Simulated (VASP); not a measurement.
# Bi (R-3m) in VASP: a series of runs

The runs below take Bi through relaxation of shape and atoms at fixed volume, with PBE+D3(BJ).

All numbers are computed with VASP 6.6.1; they aren't measurements. Logs are shortened: lines on timing, memory, paths and dates and some standing lists are left out, and cuts for length are marked.

## 1. The cell of the first run

Symmetry: R-3m, No. 166, trigonal system. The conventional cell has a = 4.602 Å, b = 4.602 Å, c = 11.983 Å, α = 90.00°, β = 90.00°, γ = 120.00°. Bi (site symmetry 3m) has 6 Bi at 3.13 to 3.54 Å within 4.1 Å.

## 2. Relaxation of shape and atoms at fixed volume, PBE+D3(BJ) (36.64 Å³/atom)

Contents of INCAR:

```
SYSTEM = Bi
ALGO = Fast
EDIFF = 1E-6
EDIFFG = -0.01
ENCUT = 600
GGA = PE
IBRION = 2
ISIF = 4
ISMEAR = 0
IVDW = 12
LASPH = .TRUE.
LCHARG = .FALSE.
LREAL = .FALSE.
LWAVE = .FALSE.
NELM = 80
NSW = 50
PREC = Accurate
SIGMA = 0.1
```

Contents of KPOINTS:

```
k-points
0
G
  12 12 12
  0 0 0
```

Contents of POSCAR:

```
Bi
1.0
    2.3012029916      1.3286001667      3.9944403557
   -2.3012029916      1.3286001667      3.9944403557
    0.0000000000     -2.6572003333      3.9944403557
Bi
2
Direct
    0.2355840033      0.2355840033      0.2355840033
    0.7644159967      0.7644159967      0.7644159967
```

Potentials or basis: VASP PAW PBE potentials, release 64 (Bi_d).

Launch:

```sh
$ cat potpaw_PBE.64/Bi_d/POTCAR > POTCAR
$ mpirun -np 1 vasp_std > vasp.out
```

OUTCAR:

```text
SYSTEM = Bi
   EDIFF = 1E-6
   EDIFFG = -0.01
   ENCUT = 600
   GGA = PE
   IBRION = 2
   ISIF = 4
   ISMEAR = 0
   IVDW = 12
   LASPH = .TRUE.
   LREAL = .FALSE.
   NELM = 80
   NSW = 50
   PREC = Accurate
 IVDW          = 12

 ion  position               nearest neighbor table
   1  0.236  0.236  0.236-   2 3.13   2 3.13   2 3.13   2 3.54   2 3.54   2 3.54
   2  0.764  0.764  0.764-   1 3.13   1 3.13   1 3.13   1 3.54   1 3.54   1 3.54

  LATTYP: Found a trigonal (rhomboedric) cell.
 ALAT       =     4.7975272138
 COS(alpha) =     0.5398441351

  Lattice vectors:

 A1 = (   2.3012029916,   1.3286001667,   3.9944403557)
 A2 = (  -2.3012029916,   1.3286001667,   3.9944403557)
 A3 = (   0.0000000000,  -2.6572003333,   3.9944403557)

Analysis of symmetry for initial positions (statically):
=====================================================================
 Subroutine PRICEL returns:
 Original cell was already a primitive cell.

 Routine SETGRP: Setting up the symmetry group for a
 trigonal (rhombohedral) supercell.

 Subroutine GETGRP returns: Found 12 space group operations
 (whereof 12 operations were pure point group operations)
 out of a pool of 12 trial point group operations.

The static configuration has the point symmetry D_3d.

Analysis of symmetry for dynamics (positions and initial velocities):
=====================================================================
 Subroutine PRICEL returns:
 Original cell was already a primitive cell.

 Routine SETGRP: Setting up the symmetry group for a
 trigonal (rhombohedral) supercell.

 Subroutine GETGRP returns: Found 12 space group operations
 (whereof 12 operations were pure point group operations)
 out of a pool of 12 trial point group operations.

The dynamic configuration has the point symmetry D_3d.

 Subroutine INISYM returns: Found 12 space group operations
 (whereof 12 operations are pure point group operations),
 and found     1 'primitive' translations

----------------------------------------------------------------------------------------

                                     Primitive cell

  volume of cell :      73.2751

  direct lattice vectors                    reciprocal lattice vectors
     2.301202992  1.328600167  3.994440356     0.217277659  0.125445315  0.083449320
    -2.301202992  1.328600167  3.994440356    -0.217277659  0.125445315  0.083449320
     0.000000000 -2.657200333  3.994440356     0.000000000 -0.250890630  0.083449320

  length of vectors
     4.797527214  4.797527214  4.797527214     0.264404799  0.264404799  0.264404799

  position of ions in fractional coordinates (direct lattice)
     0.235584003  0.235584003  0.235584003
     0.764415997  0.764415997  0.764415997

  ion indices of the primitive-cell ions
   primitive index   ion index
                 1           1
                 2           2

----------------------------------------------------------------------------------------

 KPOINTS: k-points

Automatic generation of k-mesh.
 Grid dimensions read from file:
 generate k-points for:   12   12   12

 Generating k-lattice:

  Cartesian coordinates                     Fractional coordinates (reciprocal lattice)
     0.018106472  0.010453776  0.006954110     0.083333333  0.000000000  0.000000000
    -0.018106472  0.010453776  0.006954110     0.000000000  0.083333333  0.000000000
     0.000000000 -0.020907553  0.006954110     0.000000000  0.000000000  0.083333333

  Length of vectors
     0.022033733  0.022033733  0.022033733

  Shift w.r.t. Gamma in fractional coordinates (k-lattice)
     0.000000000  0.000000000  0.000000000

 Subroutine IBZKPT returns following result:
 ===========================================

 Found    189 irreducible k-points:

 Following reciprocal coordinates:
            Coordinates               Weight
  0.000000  0.000000  0.000000      1.000000
  0.083333  0.000000 -0.000000      6.000000
  0.166667 -0.000000 -0.000000      6.000000
  0.250000  0.000000  0.000000      6.000000
  0.333333  0.000000 -0.000000      6.000000
[... 39 lines left out ...]
   AEXX    =    0.0000 exact exchange contribution
   IVDW    =    12    specifies the selected vdW correction
   LEPSILON=     F    determine dielectric tensor
   LRPA    =     F    only Hartree local field effects (RPA)
 conjugate gradient relaxation of ions
 non-spin polarized calculation
 RMM-DIIS sequential band-by-band and
 Gauss-broadening in eV      SIGMA  =   0.10
  energy-cutoff  :      600.00
  volume of cell :       73.28
 maximum number of plane-waves:      2462
 NGX is ok and might be reduce to    40

--------------------------------------- Ionic step        1  -------------------------------------------

 number of electron      30.0000001 magnetization

 Free energy of the ion-electron system (eV)
  ---------------------------------------------------
  ext. energy  EPLUGINS =         0.00000000
  ---------------------------------------------------
  free energy    TOTEN  =        -7.77218632 eV

  energy without entropy =       -7.77095492  energy(sigma->0) =       -7.77157062

------------------------ aborting loop because EDIFF is reached ----------------------------------------

 Edisp (eV)   -0.87006

 E8    (eV) :    -0.4324

  FORCE on cell =-STRESS in cart. coord.  units (eV):
  Direction    XX          YY          ZZ          XY          YZ          ZX
  --------------------------------------------------------------------------------------
  -------------------------------------------------------------------------------------
  Total      -1.04401    -1.04401    -0.96008     0.00000    -0.00000     0.00000
  in kB     -22.82754   -22.82754   -20.99238     0.00000    -0.00000     0.00000
  external pressure =      -22.22 kB  Pullay stress =        0.00 kB
[... 97 lines left out ...]
  FREE ENERGIE OF THE ION-ELECTRON SYSTEM (eV)
  ---------------------------------------------------
  free  energy   TOTEN  =        -8.6440939195 eV

  energy  without entropy=       -8.6429005091  energy(sigma->0) =       -8.64349721

[... ionic steps 4 to 7 ...]

--------------------------------------- Ionic step        8  -------------------------------------------

 number of electron      29.9999998 magnetization

------------------------ aborting loop because EDIFF is reached ----------------------------------------

 Edisp (eV)   -0.87005

 E8    (eV) :    -0.4324
[... 69 lines left out ...]
  energy  without entropy=       -8.6433651217  energy(sigma->0) =       -8.64395911

--------------------------------------- Ionic step       10  -------------------------------------------

 number of electron      29.9999998 magnetization

 Free energy of the ion-electron system (eV)
  ---------------------------------------------------
  ext. energy  EPLUGINS =         0.00000000
  ---------------------------------------------------
  free energy    TOTEN  =        -7.77460174 eV

  energy without entropy =       -7.77340141  energy(sigma->0) =       -7.77400158

 E-fermi :   5.8632     XC(G=0):  -9.3433

 val. band max:        5.8367518484   @ k =   0.4167   0.0833   0.0833
 cond. band min:       5.8650675016   @ k =  -0.4167   0.5000   0.4167
 fundamental gap:      0.0283156532
 Fermi energy:         5.8631618089

 k-point     1 :       0.0000    0.0000    0.0000
  band No.  band energies     occupation
      1     -16.9796      2.00000
      2     -16.9796      2.00000
      3     -16.8454      2.00000
      4     -16.8454      2.00000
      5     -16.8326      2.00000
      6     -16.6835      2.00000
[... 11 lines left out ...]
     18       8.7570      0.00000
     19      11.4934      0.00000
[... 489 lines left out ...]
      3     -16.8097      2.00000
      4     -16.7958      2.00000
      5     -16.7683      2.00000
      6     -16.7545      2.00000
[... 11 lines left out ...]
     18       9.0221      0.00000
     19      12.5643      0.00000

 [... further k-points ...]

------------------------ aborting loop because EDIFF is reached ----------------------------------------

 Edisp (eV)   -0.87000

 E8    (eV) :    -0.4323

  FORCE on cell =-STRESS in cart. coord.  units (eV):
  Direction    XX          YY          ZZ          XY          YZ          ZX
  --------------------------------------------------------------------------------------
  -------------------------------------------------------------------------------------
  Total      -0.83379    -0.83379    -0.82223     0.00000    -0.00000     0.00000
  in kB     -18.23098   -18.23098   -17.97836     0.00000    -0.00000     0.00000
  external pressure =      -18.15 kB  Pullay stress =        0.00 kB
[... 17 lines left out ...]
  FREE ENERGIE OF THE ION-ELECTRON SYSTEM (eV)
  ---------------------------------------------------
  free  energy   TOTEN  =        -8.6445984203 eV

  energy  without entropy=       -8.6433980844  energy(sigma->0) =       -8.64399825

 reached required accuracy - stopping structural energy minimisation
```

Run time: 14 min. Hardware: 1 thread of Intel Xeon 6975P-C (Granite Rapids), shared host; peak memory 0.45 GiB.

What came out:

```yaml
Free_energy: -8.6446 eV
Energy_gained_by_relaxing: 1.2 meV/atom
Ionic_steps: 10
Pressure_after_relaxing: -1.8 GPa
Largest_force_after_relaxing: 0.007 eV/Å
Band_gap_on_the_k_mesh: zero (bands 15 and 16 overlap by 0.20 eV)
Dispersion_energy_per_atom: -0.435 eV
```

Forces on the atoms (eV/Å):
```
Bi   0.000  0.000  0.007
Bi   0.000  0.000 -0.007
```

Step by step:
| step | energy change (eV) | largest force (eV/Å) | pressure (GPa) | volume (Å³) |
| --- | --- | --- | --- | --- |
| 1 | 0.0000 | 0.1063 | -2.22 | 73.28 |
| 2 | -0.0010 | 0.0688 | -2.08 | 73.28 |
| 3 | -0.0018 | 0.0263 | -2.00 | 73.28 |
| 4 | -0.0019 | 0.0596 | -1.75 | 73.28 |
| 5 | -0.0021 | 0.0027 | -1.87 | 73.28 |
| 6 | -0.0021 | 0.0243 | -1.85 | 73.28 |
| 7 | -0.0021 | 0.0065 | -1.87 | 73.28 |
| 8 | -0.0021 | 0.0181 | -1.86 | 73.28 |
| 9 | -0.0023 | 0.0098 | -1.83 | 73.28 |
| 10 | -0.0023 | 0.0071 | -1.81 | 73.28 |

Final structure:
```yaml
crystal:
  lattice:
    - [2.29092, 1.32266, 4.03039]
    - [-2.29092, 1.32266, 4.03039]
    - [0.00000, -2.64532, 4.03039]
  atoms:
    - { symbol: Bi, position: [0.23406, 0.23406, 0.23406] }
    - { symbol: Bi, position: [0.76594, 0.76594, 0.76594] }
```

Levels at points of the mesh, in eV from the Fermi level:
```
           k point  band 11  band 12  band 13  band 14  band 15  band 16  band 17  band 18  band 19
(0.00, 0.00, 0.00)   -12.82    -7.60    -1.45    -1.09    -1.09     2.47     2.89     2.89     5.63
(0.50, 0.00, 0.00)   -11.00   -10.38    -1.32    -1.10    -0.27    -0.20     0.54     1.07     7.39
(0.50, 0.50, 0.00)   -11.11    -9.43    -4.44    -2.87    -2.70     2.45     4.73     5.29     6.42
(0.50, 0.50, 0.50)   -11.69    -9.81    -0.86    -0.51    -0.51     0.75     0.77     0.77     6.90
```

Caveat: spin-orbit coupling is left out, which moves the levels of the heavy elements.

## 3. Relaxation of shape and atoms at fixed volume, PBE+D3(BJ) (38.02 Å³/atom)

This run uses another cell than the first one, of 38.02 Å³/atom.

Contents of INCAR:

```
SYSTEM = Bi
  PREC = Accurate
  ENCUT = 600
  EDIFF = 1E-7
  ISMEAR = 0
  SIGMA = 0.1
  LREAL = .FALSE.
  LASPH = .TRUE.
  NELM = 60
  ALGO = Fast
  ISIF = 4
  LWAVE = .FALSE.
  LCHARG = .FALSE.
  GGA = PE
  IVDW = 12
  IBRION = 2
  NSW = 50
  EDIFFG = -0.01
```

Contents of KPOINTS:

```
Automatic mesh
0
G
  12 12 12
  0 0 0
```

Contents of POSCAR:

```
Bi
1.0
    2.3189155930      1.3388265419      4.0820915332
   -2.3189155930      1.3388265419      4.0820915332
    0.0000000000     -2.6776530837      4.0820915332
Bi
2
Direct
    0.2340402600      0.2340402600      0.2340402600
    0.7659597400      0.7659597400      0.7659597400
```

Potentials or basis: VASP PAW PBE potentials, release 64 (Bi_d).

Launch:

```sh
$ cat potpaw_PBE.64/Bi_d/POTCAR > POTCAR
$ mpirun -np 1 vasp_std > vasp.out
```

Wall time 11 min (1 thread of Intel Xeon 6975P-C (Granite Rapids), shared host); peak memory 0.46 GiB.

Results (log left out):

| Quantity | Value |
| --- | --- |
| Free energy | -8.6065 eV |
| Energy gained by relaxing | 2.5 meV/atom |
| Ionic steps | 6 |
| Pressure after relaxing | -2.6 GPa |
| Largest force after relaxing | 0.004 eV/Å |
| Band gap on the k mesh | zero (bands 15 and 16 overlap by 0.21 eV) |
| Dispersion energy per atom | -0.418 eV |

Forces in eV/Å, atoms in the order of the input:
```
Bi   0.000  0.000  0.004
Bi   0.000  0.000 -0.004
```

The path:
```
step  energy change (eV)  largest force (eV/Å)  pressure (GPa)  volume (Å³)
   1              0.0000                0.1485           -3.17        76.04
   2             -0.0021                0.1007           -3.03        76.04
   3             -0.0041                0.0127           -2.77        76.04
   4             -0.0043                0.0230           -2.67        76.04
   5             -0.0047                0.0131           -2.63        76.04
   6             -0.0049                0.0038           -2.59        76.04
```

Final structure:
```
Bi
1.0
     2.30132    1.32867    4.14474
    -2.30132    1.32867    4.14474
     0.00000   -2.65734    4.14474
Bi
2
Cartesian
  0.0000 0.0000 2.8843
  0.0000 0.0000 9.5499
```

Levels at points of the mesh, in eV from the Fermi level:
| k point | band 13 | band 14 | band 15 | band 16 | band 17 | band 18 |
| --- | --- | --- | --- | --- | --- | --- |
| (0.00, 0.00, 0.00) | -1.46 | -1.02 | -1.02 | 2.24 | 2.77 | 2.77 |
| (0.50, 0.00, 0.00) | -1.49 | -1.19 | -0.32 | -0.17 | 0.62 | 1.24 |
| (0.50, 0.50, 0.00) | -4.23 | -2.76 | -2.55 | 2.38 | 4.53 | 5.25 |
| (0.50, 0.50, 0.50) | -0.89 | -0.53 | -0.53 | 0.84 | 0.92 | 0.92 |

Caveat: spin-orbit coupling is left out, which moves the levels of the heavy elements.

## 4. Relaxation of shape and atoms at fixed volume, PBE+D3(BJ) (32.49 Å³/atom)

This run uses another cell than the first one, of 32.49 Å³/atom.

Contents of INCAR:

```
ALGO     = Fast           # electronic algorithm
EDIFF    = 1E-7           # SCF threshold, eV
EDIFFG   = -0.01          # ionic threshold
ENCUT    = 600            # plane-wave cutoff, eV
GGA      = PE             # functional
IBRION   = 2              # ionic algorithm
ISIF     = 4              # what is computed and relaxed
ISMEAR   = 0              # smearing method
IVDW     = 12             # dispersion correction
LASPH    = T              # aspherical terms in the spheres
LCHARG   = F              # write CHGCAR
LREAL    = F              # projectors in reciprocal space
LWAVE    = F              # write WAVECAR
NELM     = 100            # most SCF steps
NSW      = 50             # ionic steps
PREC     = Accurate       # precision mode
SIGMA    = 0.1            # smearing width, eV
```

Contents of KPOINTS:

```
k-points
0
Gamma
  12 12 12
```

Contents of POSCAR:

```
Bi
1.0
    2.2257119868      1.2850154147      3.7866037395
   -2.2257119868      1.2850154147      3.7866037395
    0.0000000000     -2.5700308295      3.7866037395
Bi
2
Direct
    0.2385673339      0.2385673339      0.2385673339
    0.7614326661      0.7614326661      0.7614326661
```

Launch:

```sh
$ cat potpaw_PBE.64/Bi_d/POTCAR > POTCAR
$ mpirun -np 1 vasp_std > vasp.out
```

Wall time 26 min (1 thread of Intel Xeon Platinum 8259CL at 2.50GHz (Skylake/Cascade Lake), shared host); peak memory 0.42 GiB.

It converged, with:

| Property | Result |
| --- | --- |
| Free energy | -8.6346 eV |
| Energy gained by relaxing | 1.3 meV/atom |
| Ionic steps | 6 |
| Pressure after relaxing | 2.9 GPa |
| Band gap on the k mesh | zero (bands 15 and 16 overlap by 0.25 eV) |
| Dispersion energy per atom | -0.492 eV |

Step by step:
| step | energy change (eV) | largest force (eV/Å) | pressure (GPa) | volume (Å³) |
| --- | --- | --- | --- | --- |
| 1 | 0.0000 | 0.1211 | 3.23 | 64.98 |
| 2 | -0.0013 | 0.0748 | 3.12 | 64.98 |
| 3 | -0.0024 | 0.0000 | 2.92 | 64.98 |
| 4 | -0.0024 | 0.0092 | 2.89 | 64.98 |
| 5 | -0.0025 | 0.0028 | 2.89 | 64.98 |
| 6 | -0.0025 | 0.0005 | 2.89 | 64.98 |

Final structure:
```xyz
2
Lattice="2.2349 1.2903 3.7556 -2.2349 1.2903 3.7556 0.0000 -2.5806 3.7556" Properties=species:S:1:pos:R:3 pbc="T T T"
Bi    0.0000    0.0000    2.7052
Bi    0.0000    0.0000    8.5616
```

Levels at points of the mesh, in eV from the Fermi level:
| k point | band 11 | band 12 | band 13 | band 14 | band 15 | band 16 | band 17 | band 18 | band 19 |
| --- | --- | --- | --- | --- | --- | --- | --- | --- | --- |
| (0.00, 0.00, 0.00) | -13.58 | -7.20 | -1.59 | -1.41 | -1.41 | 3.01 | 3.19 | 3.19 | 5.42 |
| (0.50, 0.00, 0.00) | -11.35 | -10.93 | -0.97 | -0.92 | -0.31 | -0.26 | 0.20 | 0.49 | 8.07 |
| (0.50, 0.50, 0.00) | -11.49 | -9.41 | -5.28 | -3.39 | -3.29 | 2.41 | 5.33 | 5.52 | 7.51 |
| (0.50, 0.50, 0.50) | -11.81 | -10.54 | -0.74 | -0.55 | -0.55 | 0.26 | 0.26 | 0.36 | 7.69 |

Caveat: spin-orbit coupling is left out, which moves the levels of the heavy elements.

## 5. Relaxation of shape and atoms at fixed volume, PBE+D3(BJ) (33.53 Å³/atom)

This run uses another cell than the first one, of 33.53 Å³/atom.

Contents of INCAR:

```
SYSTEM = Bi
ALGO = Fast ; EDIFF = 1E-7
EDIFFG = -0.01 ; ENCUT = 600
GGA = PE ; IBRION = 2
ISIF = 4 ; ISMEAR = 0
IVDW = 12 ; LASPH = .TRUE.
LCHARG = .FALSE. ; LREAL = .FALSE.
LWAVE = .FALSE. ; NELM = 60
NSW = 50 ; PREC = Accurate
SIGMA = 0.1
```

Contents of KPOINTS:

```
k-points
0
G
  12 12 12
  0 0 0
```

Contents of POSCAR:

```
Bi
1.0
    2.2444387513      1.2958273172      3.8425201434
   -2.2444387513      1.2958273172      3.8425201434
    0.0000000000     -2.5916546344      3.8425201434
Bi
2
Direct
    0.2371283440      0.2371283440      0.2371283440
    0.7628716560      0.7628716560      0.7628716560
```

Launch:

```sh
$ cat potpaw_PBE.64/Bi_d/POTCAR > POTCAR
$ mpirun -np 1 vasp_std > vasp.out
```

Run time: 25 min. Hardware: 1 thread of Intel Xeon Platinum 8259CL at 2.50GHz (Skylake/Cascade Lake), shared host; peak memory 0.42 GiB.

Results (log left out):

- Free energy: -8.6615 eV
- Energy gained by relaxing: 1.2 meV/atom
- Ionic steps: 6
- Pressure after relaxing: 1.3 GPa
- Band gap on the k mesh: zero (bands 15 and 16 overlap by 0.22 eV)
- Dispersion energy per atom: -0.477 eV

Step by step:
```tsv
step	energy change (eV)	largest force (eV/Å)	pressure (GPa)	volume (Å³)
1	0.0000	0.1281	1.64	67.05
2	-0.0013	0.0776	1.52	67.05
3	-0.0023	0.0021	1.32	67.05
4	-0.0023	0.0060	1.31	67.05
5	-0.0024	0.0021	1.30	67.05
6	-0.0024	0.0013	1.29	67.05
```

Final structure:
```xyz
2
Lattice="2.2519 1.3001 3.8172 -2.2519 1.3001 3.8172 0.0000 -2.6002 3.8172" Properties=species:S:1:pos:R:3 pbc="T T T"
Bi    0.0000    0.0000    2.7331
Bi    0.0000    0.0000    8.7186
```

Levels at points of the mesh, in eV from the Fermi level:
```tsv
k point	band 11	band 12	band 13	band 14	band 15	band 16	band 17	band 18	band 19
(0.00, 0.00, 0.00)	-13.35	-7.31	-1.54	-1.32	-1.32	2.89	3.12	3.12	5.46
(0.50, 0.00, 0.00)	-11.24	-10.77	-1.05	-0.96	-0.29	-0.25	0.29	0.63	7.90
(0.50, 0.50, 0.00)	-11.37	-9.41	-5.05	-3.24	-3.13	2.45	5.17	5.43	7.22
(0.50, 0.50, 0.50)	-11.76	-10.34	-0.78	-0.53	-0.53	0.38	0.38	0.46	7.49
```

Caveat: spin-orbit coupling is left out, which moves the levels of the heavy elements.

## 6. Overview

```csv
cell,gap on the mesh (eV),pressure (GPa)
"relaxed from a = 4.798 Å, angles 57.3°, 2 atoms, atomic positions A",none,-1.8
"relaxed from a = 4.882 Å, angles 56.7°, 2 atoms, atomic positions B",none,-2.6
"relaxed from a = 4.576 Å, angles 58.2°, 2 atoms, atomic positions C",none,2.9
"relaxed from a = 4.635 Å, angles 57.9°, 2 atoms, atomic positions D",none,1.3
```

Alike in all rows: task relaxation of shape and atoms at fixed volume; level PBE+D3(BJ); potentials or basis VASP PAW PBE potentials, release 64 (Bi_d); no spin polarisation; k mesh 12 × 12 × 12; cutoff (eV) 600; smearing gaussian 0.1 eV.

Caveats: spin-orbit coupling is left out, which moves the levels of the heavy elements.

Total energies depend on the potentials used, so only differences within one code and one set of settings carry meaning.

The gap in the log of VASP goes by the Fermi energy; the results here count the filled bands.